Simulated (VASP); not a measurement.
# W: single point with PBE

The system is W.

```xyz
1
Lattice="-1.6381 1.6381 1.6381 1.6381 -1.6381 1.6381 1.6381 1.6381 -1.6381" Properties=species:S:1:pos:R:3 pbc="T T T"
W     0.0000    0.0000    0.0000
```

```yaml
Program: VASP 6.6.1
Task: single point
Functional: PBE
Potentials_or_basis: VASP PAW PBE potentials, release 64 (W_sv)
Cutoff: 500 eV
k_mesh: 18 × 18 × 18
Occupations: gaussian, width 0.1 eV
Spin: no spin polarisation
```

| Item | Value |
| --- | --- |
| Pressure | -21.5 GPa |
| Band gap on the k mesh | zero (bands 7 and 8 overlap by 5.52 eV) |

Levels at points of the mesh, in eV from the Fermi level:
| k point | band 4 | band 5 | band 6 | band 7 | band 8 | band 9 | band 10 | band 11 |
| --- | --- | --- | --- | --- | --- | --- | --- | --- |
| (0.00, 0.00, 0.00) | -38.01 | -9.04 | -1.06 | -1.06 | -1.06 | 2.03 | 2.03 | 14.28 |
| (0.50, 0.00, 0.00) | -38.01 | -5.62 | -3.09 | 0.39 | 1.87 | 2.72 | 5.28 | 9.50 |
| (0.50, 0.50, 0.50) | -38.66 | -5.04 | -5.04 | 4.46 | 4.46 | 4.46 | 7.48 | 7.48 |

It took 28 s on 1 thread of Intel Xeon 8481C, with other jobs on the host, peak memory 0.17 GiB.

Caveat: the cell stands under tension; spin-orbit coupling is left out, which moves the levels of the heavy elements.
